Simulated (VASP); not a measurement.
FeO: single point with PBEsol-based global hybrid with 25 % exact exchange

FeO:

```
CELL_PARAMETERS angstrom
1.49748 0.86457 2.42700
-1.49748 0.86457 2.42700
0.00000 -1.72915 2.42700
ATOMIC_POSITIONS crystal
Fe 0.00000 0.00000 0.00000
O 0.50000 0.50000 0.50000
```

```yaml
Program: VASP 6.6.1
Task: single point
Functional: PBEsol-based global hybrid with 25 % exact exchange
Potentials_or_basis: VASP PAW PBE potentials, release 64 (Fe, O)
Cutoff: 520 eV
k_mesh: 6 × 6 × 6
Occupations: fermi-dirac, width 0.05 eV
Spin: collinear spin, ferromagnetic start
Starting_moments: "[3.0, 0.0] μB"
```

```yaml
Pressure: 8.7 GPa
Band_gap_on_the_k_mesh: 2.31 eV (least direct gap 3.88 eV)
Net_moment: 4.00 μB per cell
Site_moments: Fe +3.68; O +0.24 μB
Valence_electrons_inside_the_program's_atomic_spheres: Fe 6.83; O 5.07
```

Stress tensor (GPa, compression positive):
```
10.97  0.00  0.00
 0.00 10.97  0.00
 0.00  0.00  4.31
```

Levels at points of the mesh, in eV from the valence-band top:
Spin up:
```csv
k point,band 6,band 7,band 8,band 9,band 10,band 11,band 12,band 13
"(0.00, 0.00, 0.00)",-4.57,-4.48,-4.48,-4.42,2.31,17.61,19.48,19.48
"(0.50, 0.00, 0.00)",-4.31,-3.60,-1.01,-0.98,6.00,11.66,14.94,15.49
"(0.50, 0.50, 0.00)",-5.33,-4.68,-4.41,-3.64,7.88,11.61,12.88,17.92
"(0.50, 0.50, 0.50)",-4.97,-2.88,-1.11,-1.11,6.22,11.72,15.03,15.03
```
Spin down:
```csv
k point,band 2,band 3,band 4,band 5,band 6,band 7,band 8,band 9
"(0.00, 0.00, 0.00)",-3.69,-3.61,-3.61,-1.73,2.53,2.53,3.28,3.75
"(0.50, 0.00, 0.00)",-9.17,-5.81,-5.61,-0.26,4.15,4.38,6.68,6.76
"(0.50, 0.50, 0.00)",-8.00,-5.09,-5.08,-2.21,3.02,4.15,5.06,5.13
"(0.50, 0.50, 0.50)",-9.44,-5.75,-5.75,0.00,4.42,4.42,6.71,6.78
```

Wall time 69 min on 4 MPI ranks on Intel(R) Xeon(R) Platinum 8259CL CPU @ 2.50GHz (Skylake/Cascade Lake) (shared host), peak memory 0.16 GiB a rank.

Caveat: the k points lie up to 0.43 Å⁻¹ apart; the PAW data sets were made with another functional, which shifts forces and pressure a little; a cell with one magnetic atom can't hold antiferromagnetic order, which such compounds often take. A k mesh can miss the band edges.
